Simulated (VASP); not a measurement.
A run of VASP 6.6.1 is set up as follows.

File INCAR:

```
PREC     = Accurate       # precision mode
ENCUT    = 400            # plane-wave cutoff, eV
EDIFF    = 1E-6           # SCF threshold, eV
ISMEAR   = 0              # smearing method
SIGMA    = 0.02           # smearing width, eV
LREAL    = F              # projectors in reciprocal space
LASPH    = T              # aspherical terms in the spheres
NELM     = 120            # most SCF steps
ALGO     = Normal         # electronic algorithm
ISIF     = 2              # what is computed and relaxed
LWAVE    = F              # write WAVECAR
LCHARG   = T              # write CHGCAR
LDIPOL   = T            
IDIPOL   = 3            
DIPOL    = 0.5 0.5 0.500
GGA      = PE             # functional
IVDW     = 12             # dispersion correction
LELF     = T              # ELF
LVHAR    = T            
LVACPOTAV= T            
NBANDS   = 18             # bands
GGA_COMPAT= F            
NELMDL   = -8
```

File KPOINTS:

```
regular mesh
0
Gamma
  9 9 1
```

POSCAR

```
Te2Pt
1.0
    3.8140000000      0.0000000000      0.0000000000
   -1.9070000000      3.3030208900      0.0000000000
    0.0000000000      0.0000000000     32.0000000000
Pt Te
1 2
Direct
    0.0000000000      0.0000000000      0.5000000000
    0.3333333333      0.6666666667      0.5417187500
    0.6666666667      0.3333333333      0.4582812500
```

Potentials or basis: VASP PAW PBE potentials, release 64 (Pt, Te).

The run is started by

```console
$ cat potpaw_PBE.64/Pt/POTCAR potpaw_PBE.64/Te/POTCAR > POTCAR
$ mpirun -np 1 vasp_std > vasp.out
```

Question: What does it give for the ionisation potential of the upper face?

Answer: 4.52 eV.

Question: Estimate the band gap on the k mesh.

Answer: 0.63 eV (least direct gap 1.29 eV).

Forces in eV/Å, atoms in the order of the input:
```
Pt   0.000  0.000  0.000
Te   0.000  0.000  2.194
Te   0.000  0.000 -2.194
```

Caveat: spin-orbit coupling is left out, which moves the levels of the heavy elements.

The PBE+D3(BJ) single point behind this (3 atoms in its input) took 4.3 min of wall time on one MPI rank of Intel Xeon 8481C. The host was shared with other jobs, which can slow a run.
